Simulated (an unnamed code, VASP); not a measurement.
**LiH: VASP beside the unnamed code**

```xyz
12
Lattice="1.9896 -1.9896 0.0000 1.9896 0.0000 -1.9896 7.7851 7.7851 7.7851" Properties=species:S:1:pos:R:3 pbc="T T T"
Li    4.9739    0.9948    2.9844
Li    2.9844    0.9948    0.9948
Li    6.9635    2.9844    2.9844
Li   10.9426    4.9739    4.9739
Li    6.9635    4.9739    4.9739
Li    2.9844   -0.9948   -0.9948
H     4.9739    0.9948    0.9948
H     0.9948    0.9948    0.9948
H     4.9739    2.9844    2.9844
H     8.9531    4.9739    4.9739
H     8.9531    2.9844    2.9844
H     8.9531    6.9635    6.9635
```

Alike in both runs: task single point; functional PBEsol; k mesh 9 × 9 × 2; occupations gaussian, width 0.05 eV; no spin polarisation.

|  | VASP | unnamed code |
| --- | --- | --- |
| version | VASP 6.6.1 | unnamed code |
| potentials or method | VASP PAW PBE potentials, release 64 (Li_sv, H) | scalar-relativistic, plane waves, PAW |
| plane-wave cutoff (eV) | 520 | 420 |
| valence electrons in the cell | 24 | 24 |

|  | VASP | unnamed code | unnamed code less VASP |
| --- | --- | --- | --- |
| gap on the k mesh at the Fermi level (eV) | 2.95 | 2.95 | -0.001 |
| least direct gap on the mesh (eV) | 2.95 | 2.95 | -0.001 |
| rms of the force components (eV/Å) | 0.187 | 0.186 | -0.0009 |

VASP's potentials were made for PBE, not for PBEsol. Atom by atom the forces differ by 0.001 eV/Å (rms over components). The functional is the same, so the differences come from potentials, cutoffs and numerics.

Noted on VASP's run: the cutoff is under 1.25 times that of the potentials, so the pressure is a little rough.

Time and hardware:

|  | VASP | unnamed code |
| --- | --- | --- |
| wall time | not given | 1.5 s |
| run on | 1 core | 2 threads |
| processor | Intel Xeon Platinum 8488C (Sapphire Rapids) | Intel Xeon at 2.6 GHz (Ice Lake) |
| launch command | `mpirun -np 1 vasp_std > vasp.out` | `dft run input.yaml --threads 2 --pin off --max-ram 5120MiB --backend cpu --events-out ev --progress --plain --runs-dir out` |

Each run was timed once on a shared host, so it is rough. A time includes anything else that the run computed. The unnamed code was a development build.
